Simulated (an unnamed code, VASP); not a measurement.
## SiNi in VASP and in the unnamed code

File INCAR:

```
SYSTEM = SiNi
ALGO = Fast
EDIFF = 1E-6
ENCUT = 520
GGA = PS
ISIF = 2
ISMEAR = 0
LASPH = .True.
LCHARG = .False.
LREAL = Auto
LWAVE = .False.
NBANDS = 70
NELM = 80
PREC = Accurate
SIGMA = 0.15
```

Contents of KPOINTS:

```
k-points
0
Gamma
  8 12 4
  0 0 0
```

Contents of POSCAR:

```
SiNi
1.0
   -5.0878282958      0.0000000000      0.0000000000
    0.0000000000     -3.3577714519      0.0000000000
   -1.5263484887      0.0000000000     11.0556604556
Si Ni
8 8
Direct
    0.4405890135      0.2500000000      0.7932777411
    0.5905890135      0.2500000000      0.2932777411
    0.8084443419      0.7500000000      0.0432777411
    0.6584443419      0.7500000000      0.5432777411
   -0.1084443419      0.2500000000      0.9567222589
    0.0415556581      0.2500000000      0.4567222589
    0.2594109865      0.7500000000      0.2067222589
    0.1094109865      0.7500000000      0.7067222589
    0.7375913138      0.7500000000      0.8436931839
    0.8875913138      0.7500000000      0.3436931839
    0.4811927758      0.2500000000      0.0936931839
    0.3311927758      0.2500000000      0.5936931839
    0.2188072242      0.7500000000      0.9063068161
    0.3688072242      0.7500000000      0.4063068161
   -0.0375913138      0.2500000000      0.1563068161
   -0.1875913138      0.2500000000      0.6563068161
```

Input for the unnamed code:

```yaml
crystal:
  lattice:
    - [-5.0878282958, 0.0, 0.0]
    - [0.0, -3.3577714519, 0.0]
    - [-1.5263484887, 0.0, 11.0556604556]
  atoms:
    - { symbol: Si, position: [0.4405890135, 0.25, 0.7932777411] }
    - { symbol: Si, position: [0.5905890135, 0.25, 0.2932777411] }
    - { symbol: Si, position: [0.8084443419, 0.75, 0.0432777411] }
    - { symbol: Si, position: [0.6584443419, 0.75, 0.5432777411] }
    - { symbol: Si, position: [-0.1084443419, 0.25, 0.9567222589] }
    - { symbol: Si, position: [0.0415556581, 0.25, 0.4567222589] }
    - { symbol: Si, position: [0.2594109865, 0.75, 0.2067222589] }
    - { symbol: Si, position: [0.1094109865, 0.75, 0.7067222589] }
    - { symbol: Ni, position: [0.7375913138, 0.75, 0.8436931839] }
    - { symbol: Ni, position: [0.8875913138, 0.75, 0.3436931839] }
    - { symbol: Ni, position: [0.4811927758, 0.25, 0.0936931839] }
    - { symbol: Ni, position: [0.3311927758, 0.25, 0.5936931839] }
    - { symbol: Ni, position: [0.2188072242, 0.75, 0.9063068161] }
    - { symbol: Ni, position: [0.3688072242, 0.75, 0.4063068161] }
    - { symbol: Ni, position: [-0.0375913138, 0.25, 0.1563068161] }
    - { symbol: Ni, position: [-0.1875913138, 0.25, 0.6563068161] }
basis:
  ecutwfc: 420
kpoints:
  mp_grid: { grid: [8, 12, 4] }
hamiltonian:
  xc: pbesol
scf:
  occupations: { method: gaussian, width: 0.15 }
output:
  forces: true
  stress: true
  eigenvalues: true
```

Alike in both runs: task single point; functional PBEsol; k mesh 8 × 12 × 4; occupations gaussian, width 0.15 eV; no spin polarisation.

|  | VASP | unnamed code |
| --- | --- | --- |
| version | VASP 6.6.1 | unnamed code |
| potentials or method | VASP PAW PBE potentials, release 64 (Si, Ni) | scalar-relativistic, plane waves, PAW |
| plane-wave cutoff (eV) | 520 | 420 |
| valence electrons in the cell | 112 | 176 |

```tsv
	VASP	unnamed code	unnamed code less VASP
gap on the k mesh at the Fermi level (eV)	none	none	-
pressure (GPa)	9.2	8.9	-0.31
traceless stress, the component that is largest in VASP (GPa)	11.25	11.35	+0.097
rms of the force components (eV/Å)	1.549	1.545	-0.0032
```

VASP's potentials were made for PBE, not for PBEsol. Atom by atom the forces differ by 0.009 eV/Å (rms over components). A gap of «none» marks a metal or a gap that the smearing closes. With one functional, cell and mesh, what is left measures potentials, basis and numerics. VASP's potentials hold 112 valence electrons a cell and the unnamed code's 176, so a difference there can come from the potentials and not from the codes.

Time and hardware:

- unnamed code: 39 s of wall time on 2 threads of an Intel Xeon 6975P-C (Granite Rapids), started by `dft run input.yaml --threads 2 --pin off --max-ram 5120MiB --backend cpu --events-out ev --progress --plain --runs-dir out`.

Each time is that of a single run on a host shared with other jobs, which can slow it. A run may also have computed things that aren't shown. The unnamed code was a development build. These times show the scale of the cost.
